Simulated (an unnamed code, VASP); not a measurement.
CaCo3Si in VASP and in the unnamed code

```xyz
5
Lattice="3.7715 0.0000 0.0000 0.0000 3.7715 0.0000 0.0000 0.0000 3.7715" Properties=species:S:1:pos:R:3 pbc="T T T"
Ca    1.8857    1.8857    1.8857
Co    1.8857    0.0000    0.0000
Co    0.0000    1.8857    0.0000
Co    0.0000    0.0000    1.8857
Si    0.0000    0.0000    0.0000
```

Alike in both runs: task single point; functional r2SCAN; k mesh 9 × 9 × 9; no spin polarisation.

|  | VASP | unnamed code |
| --- | --- | --- |
| version | VASP 6.6.1 | unnamed code |
| potentials or method | VASP PAW PBE potentials, release 64 (Ca_sv, Co, Si) | PAW plane waves |
| plane-wave cutoff (eV) | 660 | 500 |
| occupations | fermi-dirac, width 0.1 eV | fermi-dirac |
| valence electrons in the cell | 41 | 65 |

```tsv
	VASP	unnamed code	unnamed code less VASP
pressure (GPa)	85.6	83.5	-2.12
```

VASP's potentials were made for PBE, not for r2SCAN. Both programs put the cell under a high pressure, so it lies far from rest at this level. VASP's potentials hold 41 valence electrons a cell and the unnamed code's 65, so a difference there can come from the potentials and not from the codes.
